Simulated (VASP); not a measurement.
# Gd (Im-3m) in VASP: single point with PBEsol

Aim: the single point of Gd with PBEsol.

Program: VASP 6.6.1. These are calculated values, not measurements. Logs are shortened: lines on timing, memory, paths and dates and some standing lists are left out, and cuts for length are marked.

**1. The cell of the first run**

It takes space group Im-3m (No. 229, cubic). The conventional cell has a = 4.050 Å, b = 4.050 Å, c = 4.050 Å, α = 90.00°, β = 90.00°, γ = 90.00°. Within 4.6 Å of Gd (site symmetry m-3m) lie 14 Gd at 3.51 to 4.05 Å.

This isn't the form of Gd at room conditions, which is hcp.

**2. Single point, PBEsol, collinear spin, ferromagnetic start**

The input, INCAR:

```
SYSTEM = Gd
ALGO     = Normal         ! electronic algorithm
EDIFF    = 1E-6           ! SCF threshold, eV
ENCUT    = 600            ! plane-wave cutoff, eV
GGA      = PS             ! functional
GGA_COMPAT= .FALSE.      
ISIF     = 2              ! what is computed and relaxed
ISMEAR   = -1             ! smearing method
ISPIN    = 2              ! spin polarisation
LASPH    = .TRUE.         ! aspherical terms in the spheres
LCHARG   = .TRUE.         ! write CHGCAR
LELF     = .TRUE.         ! ELF
LMAXMIX  = 6              ! l up to which the mixer works
LORBIT   = 11             ! projections on sites
LREAL    = .FALSE.        ! projectors in reciprocal space
LVHAR    = .TRUE.       
LWAVE    = .FALSE.        ! write WAVECAR
MAGMOM   = 7              ! initial moments
NBANDS   = 19             ! bands
NELM     = 200            ! most SCF steps
PREC     = Accurate       ! precision mode
SIGMA    = 0.05           ! smearing width, eV
```

The input, KPOINTS:

```
k-points
0
G
  8 8 8
  0 0 0
```

The input, POSCAR:

```
Gd
1.0
   -2.0250000000      2.0250000000      2.0250000000
    2.0250000000     -2.0250000000      2.0250000000
    2.0250000000      2.0250000000     -2.0250000000
Gd
1
Direct
    0.0000000000      0.0000000000      0.0000000000
```

Potentials or basis: VASP PAW PBE potentials, release 64 (Gd).

The run is started by

```sh
$ cat potpaw_PBE.64/Gd/POTCAR > POTCAR
$ mpirun -np 1 vasp_std > vasp.out
```

OUTCAR:

```text
SYSTEM = Gd
   EDIFF = 1E-6
   ENCUT = 600
   GGA = PS
   ISIF = 2
   ISMEAR = -1
   ISPIN = 2
   LASPH = .TRUE.
   LORBIT = 11
   LREAL = .FALSE.
   NELM = 200
   PREC = Accurate

 ion  position               nearest neighbor table
   1  0.000  0.000  0.000-

  LATTYP: Found a body centered cubic cell.
 ALAT       =     4.0500000000

  Lattice vectors:

 A1 = (  -2.0250000000,   2.0250000000,   2.0250000000)
 A2 = (   2.0250000000,  -2.0250000000,   2.0250000000)
 A3 = (   2.0250000000,   2.0250000000,  -2.0250000000)

Analysis of symmetry for initial positions (statically):
=====================================================================
 Subroutine PRICEL returns:
 Original cell was already a primitive cell.

 Routine SETGRP: Setting up the symmetry group for a
 body centered cubic supercell.

 Subroutine GETGRP returns: Found 48 space group operations
 (whereof 48 operations were pure point group operations)
 out of a pool of 48 trial point group operations.

The static configuration has the point symmetry O_h .

Analysis of symmetry for dynamics (positions and initial velocities):
=====================================================================
 Subroutine PRICEL returns:
 Original cell was already a primitive cell.

 Routine SETGRP: Setting up the symmetry group for a
 body centered cubic supercell.

 Subroutine GETGRP returns: Found 48 space group operations
 (whereof 48 operations were pure point group operations)
 out of a pool of 48 trial point group operations.

The dynamic configuration has the point symmetry O_h .

Analysis of structural, dynamic, and magnetic symmetry:
=====================================================================
 Subroutine PRICEL returns:
 Original cell was already a primitive cell.

 Routine SETGRP: Setting up the symmetry group for a
 body centered cubic supercell.

 Subroutine GETGRP returns: Found 48 space group operations
 (whereof 48 operations were pure point group operations)
 out of a pool of 48 trial point group operations.

The overall configuration has the point symmetry O_h .

 Subroutine INISYM returns: Found 48 space group operations
 (whereof 48 operations are pure point group operations),
 and found     1 'primitive' translations

----------------------------------------------------------------------------------------

                                     Primitive cell

  volume of cell :      33.2151

  direct lattice vectors                    reciprocal lattice vectors
    -2.025000000  2.025000000  2.025000000     0.000000000  0.246913580  0.246913580
     2.025000000 -2.025000000  2.025000000     0.246913580  0.000000000  0.246913580
     2.025000000  2.025000000 -2.025000000     0.246913580  0.246913580  0.000000000

  length of vectors
     3.507402885  3.507402885  3.507402885     0.349188534  0.349188534  0.349188534

  position of ions in fractional coordinates (direct lattice)
     0.000000000  0.000000000  0.000000000

  ion indices of the primitive-cell ions
   primitive index   ion index
                 1           1

----------------------------------------------------------------------------------------

 KPOINTS: k-points

Automatic generation of k-mesh.
 Grid dimensions read from file:
 generate k-points for:    8    8    8

 Generating k-lattice:

  Cartesian coordinates                     Fractional coordinates (reciprocal lattice)
     0.000000000  0.030864198  0.030864198     0.125000000  0.000000000  0.000000000
     0.030864198  0.000000000  0.030864198     0.000000000  0.125000000  0.000000000
     0.030864198  0.030864198  0.000000000     0.000000000  0.000000000  0.125000000

  Length of vectors
     0.043648567  0.043648567  0.043648567

  Shift w.r.t. Gamma in fractional coordinates (k-lattice)
     0.000000000  0.000000000  0.000000000

 Subroutine IBZKPT returns following result:
 ===========================================

 Found     29 irreducible k-points:

 Following reciprocal coordinates:
            Coordinates               Weight
  0.000000  0.000000  0.000000      1.000000
  0.125000  0.000000  0.000000     12.000000
  0.250000  0.000000  0.000000     12.000000
  0.375000  0.000000  0.000000     12.000000
  0.500000  0.000000  0.000000      6.000000
  0.125000  0.125000  0.000000     24.000000
[... 16 lines left out ...]
 -0.250000  0.250000  0.250000      6.000000
 -0.375000  0.375000  0.250000     24.000000
 [... further k-points ...]
   k-points           NKPTS =     29   k-points in BZ     NKDIM =     29   number of bands    NBANDS=     19
   number of dos      NEDOS =    301   number of ions     NIONS =      1
   total plane-waves  NPLWV =  21952
   dimension x,y,z NGX =    28 NGY =   28 NGZ =   28
   dimension x,y,z NGXF=    56 NGYF=   56 NGZF=   56
   ions per type =               1
   NGX,Y,Z   is equivalent  to a cutoff of  13.27, 13.27, 13.27 a.u.
   NGXF,Y,Z  is equivalent  to a cutoff of  26.54, 26.54, 26.54 a.u.
 SYSTEM =  Gd
   PREC   = accura    normal or accurate (medium, high low for compatibility)
   ISTART =      0    job   : 0-new  1-cont  2-samecut
   ICHARG =      2    charge: 1-file 2-atom 10-const
   ISPIN  =      2    spin polarized calculation?
   LNONCOLLINEAR =      F non collinear calculations
   LSORBIT =      F    spin-orbit coupling
   LASPH  =      T    aspherical Exc in radial PAW
   ENCUT  =  600.0 eV  44.10 Ry    6.64 a.u.   7.01  7.01  7.01*2*pi/ulx,y,z
   NELM   =    200;   NELMIN=  2; NELMDL= -5     # of ELM steps
   EDIFF  = 0.1E-05   stopping-criterion for ELM
   LREAL  =      F    real-space projection
   EDIFFG = 0.1E-04   stopping-criterion for IOM
   NSW    =      0    number of steps for IOM
   IBRION =     -1    ionic relax: 0-MD 1-quasi-New 2-CG
   NFREE  =      0    steps in history (QN), initial steepest desc. (CG)
   ISIF   =      2    stress and relaxation
   ISYM   =      2    0-nonsym 1-usesym 2-fastsym
   POTIM  = 0.5000    time-step for ionic-motion
   TEBEG  =    0.0;   TEEND  =   0.0 temperature during run
   PSTRESS=    0.0 pullay stress
   NELECT =      18.0000    total number of electrons
   NUPDOWN=      -1.0000    fix difference up-down
   EMIN   =  10.00;   EMAX   =-10.00  energy-range for DOS
   EFERMI =   0.00;   METHOD = LEGACY
   ISMEAR =    -1;   SIGMA  =   0.05  broadening in eV -4-tet -1-fermi 0-gaus
   EFERMI_NEDOS =   21; number of points for ismear=-14 and -15
   IALGO  =     38    algorithm
   IMIX   =      4    mixing-type and parameters
     AMIX     =   0.40;   BMIX     =  1.00
     AMIX_MAG =   1.60;   BMIX_MAG =  1.00
  volume/ion in A,a.u.               =      33.22       224.15
  Fermi-wavevector in a.u.,A,eV,Ry     =   1.334711  2.522238 24.238153  1.781454
  Thomas-Fermi vector in A             =   2.463472
   LORBIT       =     11    0 simple, 1 ext, 2 COOP (PROOUT), +10 PAW based schemes
   GGA     = PS    functional components
   LHFCALC =     F    Hartree Fock is set to
   AEXX    =    0.0000 exact exchange contribution
   IVDW    =     0    specifies the selected vdW correction
   LEPSILON=     F    determine dielectric tensor
   LRPA    =     F    only Hartree local field effects (RPA)
 spin polarized calculation
  energy-cutoff  :      600.00
  volume of cell :       33.22
 maximum number of plane-waves:      1144
   NGX = 13   NGY = 13   NGZ = 13

 number of electron      18.0000009 magnetization       7.6789578

 Free energy of the ion-electron system (eV)
  ---------------------------------------------------
  ext. energy  EPLUGINS =         0.00000000
  ---------------------------------------------------
  free energy    TOTEN  =       -11.94265772 eV

  energy without entropy =      -11.92409345  energy(sigma->0) =      -11.93337558

 E-fermi :   2.8200     XC(G=0): -10.0898

 val. band max:        2.8188683959   @ k =   0.1250   0.1250   0.1250
 cond. band min:       2.8324276684   @ k =  -0.2500   0.2500   0.2500
 fundamental gap:      0.0135592725
 Fermi energy:         2.8199748945

 spin component 1

 k-point     1 :       0.0000    0.0000    0.0000
  band No.  band energies     occupation
      1     -42.4598      1.00000
      2     -19.4901      1.00000
      3     -19.4901      1.00000
      4     -19.4901      1.00000
      5      -2.2818      1.00000
      6      -2.0499      1.00000
[... 11 lines left out ...]
     18      13.2067      0.00000
     19      13.2067      0.00000

 k-point     2 :       0.1250    0.0000    0.0000
  band No.  band energies     occupation
      1     -42.4501      1.00000
      2     -19.5986      1.00000
      3     -19.5240      1.00000
      4     -19.4906      1.00000
      5      -2.0446      1.00000
      6      -2.0395      1.00000
[... 476 lines left out ...]
 k-point    24 :      -0.3750    0.3750    0.2500
  band No.  band energies     occupation
      1     -42.3769      1.00000
      2     -20.0089      1.00000
      3     -19.8138      1.00000
      4     -19.7489      1.00000
      5      -2.0350      1.00000
      6      -2.0090      1.00000
[... 11 lines left out ...]
     18      12.4909      0.00000
     19      13.9309      0.00000

 [... further k-points ...]

 spin component 2

 k-point     1 :       0.0000    0.0000    0.0000
  band No.  band energies     occupation
      1     -39.2292      1.00000
      2     -17.0519      1.00000
      3     -17.0519      1.00000
      4     -17.0519      1.00000
      5      -1.3576      1.00000
      6       3.1473      0.00143
[... 11 lines left out ...]
     18      14.1863      0.00000
     19      14.1863      0.00000

 k-point     2 :       0.1250    0.0000    0.0000
  band No.  band energies     occupation
      1     -39.2171      1.00000
      2     -17.1848      1.00000
      3     -17.0920      1.00000
      4     -17.0530      1.00000
      5      -0.9016      1.00000
      6       3.1258      0.00220
[... 476 lines left out ...]
 k-point    24 :      -0.3750    0.3750    0.2500
  band No.  band energies     occupation
      1     -39.1261      1.00000
      2     -17.6760      1.00000
      3     -17.4347      1.00000
      4     -17.3608      1.00000
      5       2.2138      0.99999
      6       2.6184      0.98255
[... 11 lines left out ...]
     18      13.8231      0.00000
     19      15.3652      0.00000

 [... further k-points ...]

------------------------ aborting loop because EDIFF is reached ----------------------------------------

  FORCE on cell =-STRESS in cart. coord.  units (eV):
  Direction    XX          YY          ZZ          XY          YZ          ZX
  --------------------------------------------------------------------------------------
  -------------------------------------------------------------------------------------
  Total       -0.4626196     -0.4626196     -0.4626196      0.0000000      0.0000000     -0.0000000
  in kB      -22.3151365    -22.3151365    -22.3151365      0.0000000      0.0000000     -0.0000000
  external PRESSURE =     -22.3151365 kB  Pullay stress =       0.0000000 kB

 VOLUME and BASIS-vectors are now :
 -----------------------------------------------------------------------------
  energy-cutoff  :      600.00
  volume of cell :       33.22
      direct lattice vectors                 reciprocal lattice vectors
    -2.025000000  2.025000000  2.025000000     0.000000000  0.246913580  0.246913580
     2.025000000 -2.025000000  2.025000000     0.246913580  0.000000000  0.246913580
     2.025000000  2.025000000 -2.025000000     0.246913580  0.246913580  0.000000000

 POSITION                                       TOTAL-FORCE (eV/Angst)
 -----------------------------------------------------------------------------------
      0.00000      0.00000      0.00000        -0.000000      0.000000      0.000000
 -----------------------------------------------------------------------------------
    total drift:                                0.000000     -0.000000      0.000000

  FREE ENERGIE OF THE ION-ELECTRON SYSTEM (eV)
  ---------------------------------------------------
  free  energy   TOTEN  =       -11.9426577178 eV

  energy  without entropy=      -11.9240934487  energy(sigma->0) =      -11.93337558

 total charge

# of ion       s       p       d       f       tot
--------------------------------------------------
    1        2.071   5.543   0.586   6.980  15.179

 magnetization (x)

# of ion       s       p       d       f       tot
--------------------------------------------------
    1        0.003  -0.047   0.252   6.819   7.026
```

Wall time 2.1 min (1 thread of Intel Xeon 8481C, shared host); peak memory 0.2 GiB.

What came out:

```
Free energy                                           : -11.9427 eV
Pressure                                              : -2.2 GPa
Net moment                                            : 7.68 μB per cell
Site moments                                          : Gd +7.03 μB
Valence electrons inside the program's atomic spheres : Gd 15.18
```

Caveat: the PAW data sets were made with another functional, which shifts forces and pressure a little; spin-orbit coupling is left out, which moves the levels of the heavy elements; semilocal functionals describe open f shells poorly, which spoils levels, moments and volumes. The state reached can hang on the start; a lower one may exist.
